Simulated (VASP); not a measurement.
AlN:

```
Al N
1.0
    -2.55342    2.55342    2.54489
     2.55342   -2.55342    2.54489
     2.55342    2.55342   -2.54489
Al N
4 4
Cartesian
  0.5182 0.7571 1.1625
  2.0352 1.7963 -1.3824
  0.7571 -0.5182 3.9273
  1.7963 3.0716 1.3824
  1.7963 0.5182 -0.1099
  0.7571 2.0352 2.4350
  2.0352 -0.7571 2.6548
  0.5182 3.3105 0.1099
```

The cell was generated, and may not be a known phase.

- Program: VASP 6.6.1
- Task: relaxation of cell and atoms
- Functional: PBE
- Potentials or basis: VASP PAW PBE potentials, release 64 (Al, N)
- Cutoff: 600 eV
- k mesh: 6 × 6 × 6
- Occupations: gaussian, width 0.1 eV
- Spin: no spin polarisation

At the start: pressure 98.1 GPa; volume 8.30 Å³/atom.

Q: Where does the relaxation end?

A: Over 71 steps the energy falls by 2504.6 meV/atom and the volume is 13.14 Å³/atom (+58.4 %); space group I-4 (No. 82, to 0.1 Å) before, I-43m (No. 217, to 0.1 Å).

The path:
```
step  energy change (eV)  largest force (eV/Å)  pressure (GPa)  volume (Å³)
   1              0.0000               13.0580           98.14        66.37
   3             -9.2633                2.8660            6.74        90.06
   5             -9.3400                2.7373           12.01        86.55
   7            -10.0380                1.4925           -1.98        93.00
   9            -11.2247                2.1513           10.33        94.43
  11            -11.4445                1.9477            8.00        95.26
  13            -12.7265                3.1355           11.28       104.36
  15            -13.5747                4.4082            4.95       118.59
  17            -14.1108                2.9789           -5.73       125.73
  19            -14.7386                1.7656           -3.25       122.74
  21            -14.9822                1.2454            0.35       119.98
  23            -15.0497                1.2621            1.14       119.71
  25            -15.5551                0.7986            4.80       119.25
  27            -15.1577                4.4885           14.96       116.31
  29            -15.9684                1.8880            9.94       118.49
  31            -16.2967                1.7237            5.16       121.66
  33            -16.3329                1.8081            2.54       123.36
  35            -16.5741                1.0229            0.62       124.58
  37            -16.6487                1.5817           -0.86       125.80
  39            -16.9083                0.3670           -2.35       126.33
  41            -17.0416                0.4712            3.01       120.63
  43            -17.0777                0.5077            4.85       118.48
  45            -17.2971                0.6107            3.45       116.64
  47            -17.4560                1.6765           -5.24       106.95
  49            -17.6129                1.2042           -2.39       110.67
  51            -17.6660                1.5227          -12.53       102.77
  53            -17.9811                1.2901           -6.16       103.90
  55            -18.5567                1.0448            2.60        93.23
  57            -18.7741                0.7086            3.57        93.10
  59            -19.0742                0.6286            0.78        97.10
  61            -19.4030                1.0749           -1.61       103.37
  63            -19.7319                0.7466           -1.14       104.79
  65            -19.9583                0.4428            1.34       104.16
  67            -20.0236                0.3955           -1.00       105.74
  69            -20.0356                0.0807           -0.01       105.20
  71            -20.0365                0.0282            0.03       105.16
```

Final structure:
```
Al N
1.0
    -2.97226    2.97226    2.97585
     2.97226   -2.97226    2.97585
     2.97226    2.97226   -2.97585
Al N
4 4
Direct
  0.31796 0.31800 0.31808
  0.99991 0.99988 0.68192
  0.68200 0.00009 0.99996
  0.00012 0.68204 0.00004
  0.00047 0.00078 0.33169
  0.66909 0.66878 0.66831
  0.33122 0.99953 0.00031
  0.99922 0.33091 0.99969
```

Caveat: the volume moved by over 15 % at a fixed basis, so the end points are rough.

Timing: the PBE cell relaxation behind this (8 atoms in its input) took 38 min on one MPI rank of Intel Xeon Platinum 8259CL (Skylake/Cascade Lake). Command: `mpirun -np 1 vasp_std > vasp.out`. The host was shared with other jobs, which can slow a run.
